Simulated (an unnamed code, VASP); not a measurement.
# Two plane-wave programs on Hf3F

File INCAR:

```
SYSTEM = Hf3F
  PREC = Accurate
  ENCUT = 520
  EDIFF = 1E-6
  ISMEAR = 0
  SIGMA = 0.1
  LREAL = .False.
  LASPH = .True.
  NELM = 80
  ALGO = Normal
  ISIF = 2
  LWAVE = .False.
  LCHARG = .False.
  LDIPOL = .True.
  IDIPOL = 3
  DIPOL = 0.5 0.5 0.328
  NBANDS = 26
```

File KPOINTS:

```
Automatic mesh
0
Gamma
  9 9 1
  0 0 0
```

Contents of POSCAR:

```
Hf3F
1.0
    3.0829071749      0.0000000000      0.0000000000
    0.0000000000      3.0829071749      0.0000000000
    0.0000000000      0.0000000000     21.0927836031
Hf F
3 1
Direct
    0.5000000000      0.5000000000      0.1896383178
    0.0000000000      0.0000000000      0.2867330108
    0.5000000000      0.5000000000      0.3836754672
    1.0000000000      1.0000000000      0.4505229742
```

Input for the unnamed code:

```yaml
crystal:
  lattice:
    - [3.0829071749, 0.0, 0.0]
    - [0.0, 3.0829071749, 0.0]
    - [0.0, 0.0, 21.0927836031]
  atoms:
    - { symbol: Hf, position: [0.5, 0.5, 0.1896383178] }
    - { symbol: Hf, position: [0.0, 0.0, 0.2867330108] }
    - { symbol: Hf, position: [0.5, 0.5, 0.3836754672] }
    - { symbol: F, position: [1.0, 1.0, 0.4505229742] }
basis:
  ecutwfc: 420
kpoints:
  mp_grid: { grid: [9, 9, 1] }
hamiltonian:
  xc: lda
scf:
  occupations: { method: gaussian, width: 0.1 }
output:
  forces: true
  eigenvalues: true
efield:
  axis: 3
  dipole_correction: true
  ramp_width: 0.04
```

Alike in both runs: task single point; functional LDA; k mesh 9 × 9 × 1; occupations gaussian, width 0.1 eV; no spin polarisation.

|  | VASP | unnamed code |
| --- | --- | --- |
| version | VASP 6.6.1 | unnamed code |
| potentials or method | VASP PAW LDA potentials, release 64 (Hf_pv, F) | scalar-relativistic, plane waves, PAW |
| plane-wave cutoff (eV) | 520 | 420 |
| valence electrons in the cell | 37 | 85 |

The unnamed code gave:

```
gap on the k mesh at the Fermi level (eV) : none
rms of the force components (eV/Å)        : 0.755
```

Question: Which values does VASP return?

Answer: gap on the k mesh at the Fermi level (eV): none; rms of the force components (eV/Å): 0.770.

LDA's correlation is that of Perdew and Zunger in VASP and of Perdew and Wang (1992) in the unnamed code. Atom by atom the forces differ by 0.017 eV/Å (rms over components). A gap of «none» marks a metal or a gap that the smearing closes. VASP's potentials hold 37 valence electrons a cell and the unnamed code's 85, so a difference there can come from the potentials and not from the codes.

Neither program's run includes spin-orbit coupling.

Run times:

- unnamed code: 20 s of wall time on 1 thread of an AMD EPYC 7R43 (Zen 3), started by `dft run input.yaml --threads 1 --pin off --max-ram 3072MiB --backend cpu --events-out ev --progress --plain --runs-dir out`.

Each time is that of a single run on a host shared with other jobs, which can slow it. A time includes anything else that the run computed. The unnamed code was a development build. These times show the scale of the cost.
